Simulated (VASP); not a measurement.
Wanted: the native input for a VASP 6.6.1 run.

```
Task                    : density of states
Functional              : PBE
Potentials or basis     : VASP PAW PBE potentials, release 64 (Bi_d)
Cutoff                  : 520 eV
k mesh                  : 16 × 16 × 16
Occupations             : fermi-dirac, width 0.05 eV
Spin                    : no spin polarisation
Dipole correction       : no
k mesh for the DOS      : 24 × 24 × 24
Occupations for the DOS : tetrahedron
Further INCAR settings  : ALGO = Normal; EDIFF = 1e-06
```

Crystal: Bi.

```
CELL_PARAMETERS angstrom
0.00000 2.51465 2.51465
2.51465 0.00000 2.51465
2.51465 2.51465 0.00000
ATOMIC_POSITIONS crystal
Bi 0.00000 0.00000 0.00000
```

These files were run (other wordings do the same):

POSCAR

```
Bi
1.0
    0.0000000000      2.5146497657      2.5146497657
    2.5146497657      0.0000000000      2.5146497657
    2.5146497657      2.5146497657      0.0000000000
Bi
1
Direct
    0.0000000000      0.0000000000      0.0000000000
```

INCAR.step1

```
PREC = Accurate ; ENCUT = 520
EDIFF = 1E-6 ; ISMEAR = -1
SIGMA = 0.05 ; LREAL = F
LASPH = T ; NELM = 80
ALGO = Normal ; ISIF = 2
LWAVE = F ; LCHARG = T
GGA = PE ; NBANDS = 14
```

KPOINTS.step1

```
Automatic mesh
0
Gamma
  16 16 16
```

INCAR.step2

```
PREC = Accurate ; ENCUT = 520
EDIFF = 1E-6 ; ISMEAR = -5
SIGMA = 0.05 ; LREAL = F
LASPH = T ; NELM = 80
ALGO = Normal ; ISIF = 2
LWAVE = F ; LCHARG = F
GGA = PE ; LORBIT = 10
NEDOS = 1001 ; ICHARG = 11
```

KPOINTS.step2

```
Automatic mesh
0
Gamma
  24 24 24
```

Potentials or basis: VASP PAW PBE potentials, release 64 (Bi_d).

Run with:

```sh
$ cat potpaw_PBE.64/Bi_d/POTCAR > POTCAR
$ cp INCAR.step1 INCAR
$ cp KPOINTS.step1 KPOINTS
$ mpirun -np 1 vasp_std > vasp.out
$ cp INCAR.step2 INCAR
$ cp KPOINTS.step2 KPOINTS
$ mpirun -np 1 vasp_std > vasp.out
```

It gave:

```yaml
Valence_electrons_inside_the_program's_atomic_spheres: Bi 12.71
```

Caveat: spin-orbit coupling is left out, which moves the levels of the heavy elements.

Run time: 53 s on 1 thread of Intel(R) Xeon(R) 6975P-C (Granite Rapids) (shared host), peak memory 0.26 GiB.
